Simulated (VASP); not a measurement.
Write the native input for VASP 6.6.1 that does the following.

- Task: relaxation of cell and atoms
- Functional: LDA
- Potentials or basis: VASP PAW LDA potentials, release 64 (Zn, S)
- Cutoff: 500 eV
- k mesh: 10 × 10 × 10
- Occupations: gaussian, width 0.02 eV
- Spin: no spin polarisation
- Dipole correction: no
- Further INCAR settings: ALGO = Normal; EDIFF = 1e-07; IBRION = 2; EDIFFG = -0.002; NSW = 100; ISIF = 3

The structure of ZnS lies in POSCAR:

```
ZnS
1.0
    0.0000000000      2.6850000000      2.6850000000
    2.6850000000      0.0000000000      2.6850000000
    2.6850000000      2.6850000000      0.0000000000
Zn S
1 1
Direct
    0.0000000000      0.0000000000      0.0000000000
    0.2500000000      0.2500000000      0.2500000000
```

One way to write it, as run:

INCAR

```
SYSTEM = ZnS
ALGO = Normal
EDIFF = 1E-7
EDIFFG = -0.002
ENCUT = 500
GGA = CA
GGA_COMPAT = .False.
IBRION = 2
ISIF = 3
ISMEAR = 0
LASPH = .True.
LCHARG = .False.
LREAL = .False.
LWAVE = .False.
NELM = 120
NELMIN = 4
NSW = 100
PREC = Accurate
SIGMA = 0.02
```

KPOINTS

```
k-points
0
Gamma
  10 10 10
  0 0 0
```

Potentials or basis: VASP PAW LDA potentials, release 64 (Zn, S).

Launch:

```bash
$ cat potpaw_LDA.64/Zn/POTCAR potpaw_LDA.64/S/POTCAR > POTCAR
$ mpirun -np 1 vasp_std > vasp.out
```

Results of the run:

```yaml
Relaxed_volume: 18.63 Å³/atom
Relaxed_cell: a = 3.749 Å, b = 3.749 Å, c = 3.749 Å, α = 60.00°, β = 60.00°, γ = 60.00°
Space_group_after_relaxing_to_0.1_Å: F-43m (No. 216)
Energy_gained_by_relaxing: 7.2 meV/atom
Ionic_steps: 3
Pressure_after_relaxing: 0.0 GPa
Band_gap_on_the_k_mesh: 2.15 eV
```

Run time: 31 s on 1 thread of Intel Xeon 8481C (shared host), peak memory 0.16 GiB.
